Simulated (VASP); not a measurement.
# B9P8 (a cell with a defect) in VASP: single point with RPBE

Aim: the single point of B9P8 (a cell with a defect) with RPBE.

Program: VASP 6.6.1. These are calculated values, not measurements. Logs are shortened: lines on timing, memory, paths and dates and some standing lists are left out, and cuts for length are marked.

## 1. The cell of the first run

The cell holds a defect, 17 atoms: a = 9.040 Å, b = 4.520 Å, c = 4.520 Å, α = 90.00°, β = 90.00°, γ = 90.00°.

## 2. Single point, RPBE

File INCAR:

```
PREC = Accurate
ENCUT = 420
EDIFF = 1E-6
ISMEAR = -1
SIGMA = 0.05
LREAL = F
LASPH = T
NELM = 120
ALGO = Normal
ISIF = 2
LWAVE = F
LCHARG = F
GGA = RP
NBANDS = 48
NELECT = 64.0
GGA_COMPAT = F
```

File KPOINTS:

```
Automatic mesh
0
Gamma
  2 2 2
  0.5 0.5 0.5
```

File POSCAR:

```
B9P8
1.0
    9.0403780000      0.0000000000      0.0000000000
    0.0000000000      4.5201890000      0.0000000000
    0.0000000000      0.0000000000      4.5201890000
B P
9 8
Direct
    0.0034090000      0.0039930000      0.9913740000
    0.4971970000      0.9978770000      0.0043970000
    0.2499330000      0.5101110000      0.0019730000
    0.7532230000      0.4966640000      0.0043860000
    0.2479350000      0.0074840000      0.5004600000
    0.7493090000      0.0014910000      0.5006700000
    0.9996020000      0.5051770000      0.4967100000
    0.4263990000      0.3499480000      0.4993830000
    0.5710390000      0.6452900000      0.4966100000
    0.1268640000      0.2506900000      0.2462550000
    0.6273120000      0.2440240000      0.2572070000
    0.3744640000      0.7468730000      0.2518540000
    0.8745430000      0.7446250000      0.2467880000
    0.3759220000      0.2545590000      0.7508510000
    0.8754800000      0.2535000000      0.7502940000
    0.1255100000      0.7531870000      0.7532250000
    0.6243100000      0.7489120000      0.7531530000
```

Potentials or basis: VASP PAW PBE potentials, release 64 (B, P).

Started as:

```console
> cat potpaw_PBE.64/B/POTCAR potpaw_PBE.64/P/POTCAR > POTCAR
> mpirun -np 1 vasp_std > vasp.out
```

OUTCAR:

```text
PREC = Accurate
   ENCUT = 420
   EDIFF = 1E-6
   ISMEAR = -1
   LREAL = F
   LASPH = T
   NELM = 120
   ISIF = 2
   GGA = RP
   NELECT = 64.0

 ion  position               nearest neighbor table
   1  0.003  0.004  0.991-  16 1.91  15 1.95  10 1.95  13 2.02
   2  0.497  0.998  0.004-  12 1.94  14 1.97  17 1.97  11 1.98
   3  0.250  0.510  0.002-  12 1.92  16 1.93  10 1.96  14 1.98
   4  0.753  0.497  0.004-  13 1.91  15 1.94  11 1.98  17 1.99
   5  0.248  0.007  0.500-  10 1.93  16 1.96  14 1.97  12 1.99
   6  0.749  0.001  0.501-  11 1.91  15 1.97  17 1.97  13 1.99
   7  1.000  0.505  0.497-  13 1.93  15 1.97  16 1.97  10 1.98
   8  0.426  0.350  0.499-  14 1.30   9 1.87  12 2.17  11 2.17
   9  0.571  0.645  0.497-  17 1.34   8 1.87  12 2.14  11 2.17
  10  0.127  0.251  0.246-   5 1.93   1 1.95   3 1.96   7 1.98
  11  0.627  0.244  0.257-   6 1.91   4 1.98   2 1.98   9 2.17   8 2.17
  12  0.374  0.747  0.252-   3 1.92   2 1.94   5 1.99   9 2.14   8 2.17
  13  0.875  0.745  0.247-   4 1.91   7 1.93   6 1.99   1 2.02
  14  0.376  0.255  0.751-   8 1.30   2 1.97   5 1.97   3 1.98
  15  0.875  0.254  0.750-   4 1.94   1 1.95   7 1.97   6 1.97
  16  0.126  0.753  0.753-   1 1.91   3 1.93   5 1.96   7 1.97
  17  0.624  0.749  0.753-   9 1.34   2 1.97   6 1.97   4 1.99

  LATTYP: Found a simple tetragonal cell.
 ALAT       =     4.5201890000
 C/A-ratio  =     2.0000000000

  Lattice vectors:

 A1 = (   0.0000000000,   4.5201890000,   0.0000000000)
 A2 = (   0.0000000000,   0.0000000000,   4.5201890000)
 A3 = (   9.0403780000,   0.0000000000,   0.0000000000)

Analysis of symmetry for initial positions (statically):
=====================================================================
 Subroutine PRICEL returns:
 Original cell was already a primitive cell.

 Routine SETGRP: Setting up the symmetry group for a
 simple tetragonal supercell.

 Subroutine GETGRP returns: Found  1 space group operations
 (whereof  1 operations were pure point group operations)
 out of a pool of 16 trial point group operations.

The static configuration has the point symmetry C_1 .

Analysis of symmetry for dynamics (positions and initial velocities):
=====================================================================
 Subroutine PRICEL returns:
 Original cell was already a primitive cell.

 Routine SETGRP: Setting up the symmetry group for a
 simple tetragonal supercell.

 Subroutine GETGRP returns: Found  1 space group operations
 (whereof  1 operations were pure point group operations)
 out of a pool of 16 trial point group operations.

The dynamic configuration has the point symmetry C_1 .

 Subroutine INISYM returns: Found  1 space group operations
 (whereof  1 operations are pure point group operations),
 and found     1 'primitive' translations

----------------------------------------------------------------------------------------

                                     Primitive cell

  volume of cell :     184.7140

  direct lattice vectors                    reciprocal lattice vectors
     9.040378000  0.000000000  0.000000000     0.110614844  0.000000000  0.000000000
     0.000000000  4.520189000  0.000000000     0.000000000  0.221229688  0.000000000
     0.000000000  0.000000000  4.520189000     0.000000000  0.000000000  0.221229688

  length of vectors
     9.040378000  4.520189000  4.520189000     0.110614844  0.221229688  0.221229688

  position of ions in fractional coordinates (direct lattice)
     0.003409000  0.003993000  0.991374000
     0.497197000  0.997877000  0.004397000
     0.249933000  0.510111000  0.001973000
     0.753223000  0.496664000  0.004386000
     0.247935000  0.007484000  0.500460000
     0.749309000  0.001491000  0.500670000
[... 9 lines left out ...]
     0.125510000  0.753187000  0.753225000
     0.624310000  0.748912000  0.753153000

  ion indices of the primitive-cell ions
   primitive index   ion index
                 1           1
                 2           2
                 3           3
                 4           4
                 5           5
                 6           6
[... 9 lines left out ...]
                16          16
                17          17

----------------------------------------------------------------------------------------

 KPOINTS: Automatic mesh

Automatic generation of k-mesh.
 Grid dimensions read from file:
 generate k-points for:    2    2    2

 Generating k-lattice:

  Cartesian coordinates                     Fractional coordinates (reciprocal lattice)
     0.055307422  0.000000000  0.000000000     0.500000000  0.000000000  0.000000000
     0.000000000  0.110614844  0.000000000     0.000000000  0.500000000  0.000000000
     0.000000000  0.000000000  0.110614844     0.000000000  0.000000000  0.500000000

  Length of vectors
     0.055307422  0.110614844  0.110614844

  Shift w.r.t. Gamma in fractional coordinates (k-lattice)
     0.500000000  0.500000000  0.500000000

 Subroutine IBZKPT returns following result:
 ===========================================

 Found      4 irreducible k-points:

 Following reciprocal coordinates:
            Coordinates               Weight
  0.250000  0.250000  0.250000      2.000000
  0.250000 -0.250000  0.250000      2.000000
  0.250000 -0.250000 -0.250000      2.000000
  0.250000  0.250000 -0.250000      2.000000
   k-points           NKPTS =      4   k-points in BZ     NKDIM =      4   number of bands    NBANDS=     48
   number of dos      NEDOS =    301   number of ions     NIONS =     17
   total plane-waves  NPLWV =  54000
   dimension x,y,z NGX =    60 NGY =   30 NGZ =   30
   dimension x,y,z NGXF=   120 NGYF=   60 NGZF=   60
   ions per type =               9   8
   NGX,Y,Z   is equivalent  to a cutoff of  11.03, 11.03, 11.03 a.u.
   NGXF,Y,Z  is equivalent  to a cutoff of  22.07, 22.07, 22.07 a.u.
 SYSTEM =  unknown system
   PREC   = accura    normal or accurate (medium, high low for compatibility)
   ISTART =      0    job   : 0-new  1-cont  2-samecut
   ICHARG =      2    charge: 1-file 2-atom 10-const
   ISPIN  =      1    spin polarized calculation?
   LNONCOLLINEAR =      F non collinear calculations
   LSORBIT =      F    spin-orbit coupling
   LASPH  =      T    aspherical Exc in radial PAW
   ENCUT  =  420.0 eV  30.87 Ry    5.56 a.u.  15.11  7.55  7.55*2*pi/ulx,y,z
   NELM   =    120;   NELMIN=  2; NELMDL= -5     # of ELM steps
   EDIFF  = 0.1E-05   stopping-criterion for ELM
   LREAL  =      F    real-space projection
   EDIFFG = 0.1E-04   stopping-criterion for IOM
   NSW    =      0    number of steps for IOM
   IBRION =     -1    ionic relax: 0-MD 1-quasi-New 2-CG
   NFREE  =      0    steps in history (QN), initial steepest desc. (CG)
   ISIF   =      2    stress and relaxation
   ISYM   =      2    0-nonsym 1-usesym 2-fastsym
   POTIM  = 0.5000    time-step for ionic-motion
   TEBEG  =    0.0;   TEEND  =   0.0 temperature during run
   PSTRESS=    0.0 pullay stress
   NELECT =      64.0000    total number of electrons
   NUPDOWN=      -1.0000    fix difference up-down
   EMIN   =  10.00;   EMAX   =-10.00  energy-range for DOS
   EFERMI =   0.00;   METHOD = LEGACY
   ISMEAR =    -1;   SIGMA  =   0.05  broadening in eV -4-tet -1-fermi 0-gaus
   EFERMI_NEDOS =   21; number of points for ismear=-14 and -15
   IALGO  =     38    algorithm
   IMIX   =      4    mixing-type and parameters
     AMIX     =   0.40;   BMIX     =  1.00
     AMIX_MAG =   1.60;   BMIX_MAG =  1.00
  volume/ion in A,a.u.               =      10.87        73.32
  Fermi-wavevector in a.u.,A,eV,Ry     =   1.149833  2.172870 17.988490  1.322117
  Thomas-Fermi vector in A             =   2.286501
   LORBIT       =      0    0 simple, 1 ext, 2 COOP (PROOUT), +10 PAW based schemes
   GGA     = RP    functional components
   LHFCALC =     F    Hartree Fock is set to
   AEXX    =    0.0000 exact exchange contribution
   IVDW    =     0    specifies the selected vdW correction
   LEPSILON=     F    determine dielectric tensor
   LRPA    =     F    only Hartree local field effects (RPA)
 non-spin polarized calculation
  energy-cutoff  :      420.00
  volume of cell :      184.71
 maximum number of plane-waves:      3619
 NGX is ok and might be reduce to    60
   NGX = 31   NGY = 15   NGZ = 15

 number of electron      64.0000013 magnetization

 Free energy of the ion-electron system (eV)
  ---------------------------------------------------
  ext. energy  EPLUGINS =         0.00000000
  ---------------------------------------------------
  free energy    TOTEN  =      -108.34877530 eV

  energy without entropy =     -108.34226435  energy(sigma->0) =     -108.34551983

 E-fermi :   7.3587     XC(G=0): -10.8738

 val. band max:        7.1427592914   @ k =   0.2500  -0.2500  -0.2500
 cond. band min:       7.5734796073   @ k =   0.2500   0.2500   0.2500
 fundamental gap:      0.4307203159
 Fermi energy:         7.3587361776

 k-point     1 :       0.2500    0.2500    0.2500
  band No.  band energies     occupation
      1      -7.6752      2.00000
      2      -6.4442      2.00000
      3      -5.3647      2.00000
      4      -5.0584      2.00000
      5      -4.6777      2.00000
      6      -3.5337      2.00000
[... 36 lines left out ...]
     43      12.3090      0.00000
     44      12.6680      0.00000

 k-point     2 :       0.2500   -0.2500    0.2500
  band No.  band energies     occupation
      1      -7.6754      2.00000
      2      -6.4297      2.00000
      3      -5.4484      2.00000
      4      -5.0322      2.00000
      5      -4.6111      2.00000
      6      -3.5593      2.00000
[... 36 lines left out ...]
     43      12.4227      0.00000
     44      12.8144      0.00000

 k-point     3 :       0.2500   -0.2500   -0.2500
  band No.  band energies     occupation
      1      -7.6763      2.00000
      2      -6.4291      2.00000
      3      -5.4346      2.00000
      4      -5.0294      2.00000
      5      -4.6393      2.00000
      6      -3.5556      2.00000
[... 36 lines left out ...]
     43      12.4940      0.00000
     44      12.7313      0.00000

 k-point     4 :       0.2500    0.2500   -0.2500
  band No.  band energies     occupation
      1      -7.6745      2.00000
      2      -6.4443      2.00000
      3      -5.3672      2.00000
      4      -5.0636      2.00000
      5      -4.6792      2.00000
      6      -3.5599      2.00000
[... 36 lines left out ...]
     43      12.3428      0.00000
     44      12.6586      0.00000
 [bands above 44 left out]

------------------------ aborting loop because EDIFF is reached ----------------------------------------

  FORCE on cell =-STRESS in cart. coord.  units (eV):
  Direction    XX          YY          ZZ          XY          YZ          ZX
  --------------------------------------------------------------------------------------
  -------------------------------------------------------------------------------------
  Total      -15.9906876    -13.8460182     49.7867782     10.6906955     -2.0903682     -0.7035614
  in kB     -138.7004731   -120.0979795    431.8419494     92.7292534    -18.1314944     -6.1025701
  external PRESSURE =      57.6811656 kB  Pullay stress =       0.0000000 kB

 VOLUME and BASIS-vectors are now :
 -----------------------------------------------------------------------------
  energy-cutoff  :      420.00
  volume of cell :      184.71
      direct lattice vectors                 reciprocal lattice vectors
     9.040378000  0.000000000  0.000000000     0.110614844  0.000000000  0.000000000
     0.000000000  4.520189000  0.000000000     0.000000000  0.221229688  0.000000000
     0.000000000  0.000000000  4.520189000     0.000000000  0.000000000  0.221229688

 POSITION                                       TOTAL-FORCE (eV/Angst)
 -----------------------------------------------------------------------------------
      0.03082      0.01805      4.48120        -0.583895     -0.152874      1.050932
      4.49485      4.51059      0.01988         0.440370      0.215454     -0.068773
      2.25949      2.30580      0.00892        -0.711017     -0.872473     -0.340921
      6.80942      2.24502      0.01983         0.123863      0.170804     -0.389586
      2.24143      0.03383      2.26217         0.122604     -0.771064     -1.433316
      6.77404      0.00674      2.26312         0.923776     -0.109857     -1.008298
[... 9 lines left out ...]
      1.13466      3.40455      3.40472        -0.073396      0.305371      0.010355
      5.64400      3.38522      3.40439        11.882124     11.917651     29.601702
 -----------------------------------------------------------------------------------
    total drift:                               -0.000143      0.000047     -0.000247

  FREE ENERGIE OF THE ION-ELECTRON SYSTEM (eV)
  ---------------------------------------------------
  free  energy   TOTEN  =      -108.3487752986 eV

  energy  without entropy=     -108.3422643544  energy(sigma->0) =     -108.34551983
```

It took 69 s on 1 thread of Intel Xeon 8481C, shared host; peak memory 0.22 GiB.

Results:

```
Free energy   : -108.3488 eV
Largest force : 41.496 eV/Å
```

Forces on the atoms (eV/Å):
```
B    -0.584  -0.153   1.051
B     0.440   0.215  -0.069
B    -0.711  -0.872  -0.341
B     0.124   0.171  -0.390
B     0.123  -0.771  -1.433
B     0.924  -0.110  -1.008
B     0.385  -0.331  -0.057
B    15.494  14.484 -35.666
B   -13.325 -13.104 -29.315
P    -0.805   0.321  -0.404
P    -0.649   0.609   0.374
P     0.009   0.358   1.438
P     0.606   1.162  -0.339
P   -13.967 -13.632  36.195
P     0.127  -0.570   0.351
P    -0.073   0.305   0.010
P    11.882  11.918  29.602
```

Caveat: the k points lie up to 0.70 Å⁻¹ apart; the cell carries a net charge on a neutralising background, which shifts energy and pressure; the cell is charged against a uniform background, so pressure and absolute levels hang on convention; atoms lie so close that the PAW spheres overlap strongly, which falsifies energies and pressures; the PAW data sets were made with another functional, which shifts forces and pressure a little.
